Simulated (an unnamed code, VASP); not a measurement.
**Na3ZrB in VASP and in the unnamed code**

```
Na Zr B
1.0
     4.17409    0.00000    0.00000
     0.00000    4.17409    0.00000
     0.00000    0.00000    4.19309
Na Zr B
3 1 1
Direct
  0.50000 0.50000 0.00000
  0.50000 0.00000 0.50000
  0.00000 0.50000 0.50000
  0.00000 0.00000 0.00000
  0.50000 0.50000 0.50000
```

Alike in both runs: task relaxation of cell and atoms; functional PBE; k mesh 4 × 4 × 4; occupations gaussian, width 0.1 eV; no spin polarisation.

```csv
,VASP,unnamed code
version,VASP 6.6.1,unnamed code
potentials or method,"VASP PAW PBE potentials, release 64 (Na_pv, Zr_sv, B), cutoff 600 eV","scalar-relativistic, plane waves, PAW"
valence electrons in the cell,36,42
```

```csv
,VASP,unnamed code,unnamed code less VASP
"gap on the k mesh at the Fermi level, each at its own relaxed structure (eV)",none,none,-
relaxed volume (Å³/atom),24.86,24.93,+0.070
relaxed cell length with the largest relative difference (Å),4.990,4.995,+0.0051
```

A gap of «none» marks a metal or a gap that the smearing closes. VASP's potentials hold 36 valence electrons a cell and the unnamed code's 42, so a difference there can come from the potentials and not from the codes.

The k mesh is coarse, so the values compare programs but aren't converged. Noted on VASP's run: the volume moved by over 15 %.

Cost of the runs:

|  | VASP | unnamed code |
| --- | --- | --- |
| wall time | not given | 17 s |
| run on | 1 core | 1 thread |
| processor | Intel Xeon 6975P-C (Granite Rapids) | virtual AMD Turin (Zen 5) |
| launch command | `mpirun -np 1 vasp_std > vasp.out` | `dft run input.yaml --threads 1 --pin off --max-ram 2560MiB --backend cpu --events-out ev --progress --plain --runs-dir out` |

Each time is that of a single run on a shared host, so it is rough. The unnamed code's time covers its whole relaxation, of 9 steps. The unnamed code was a development build.
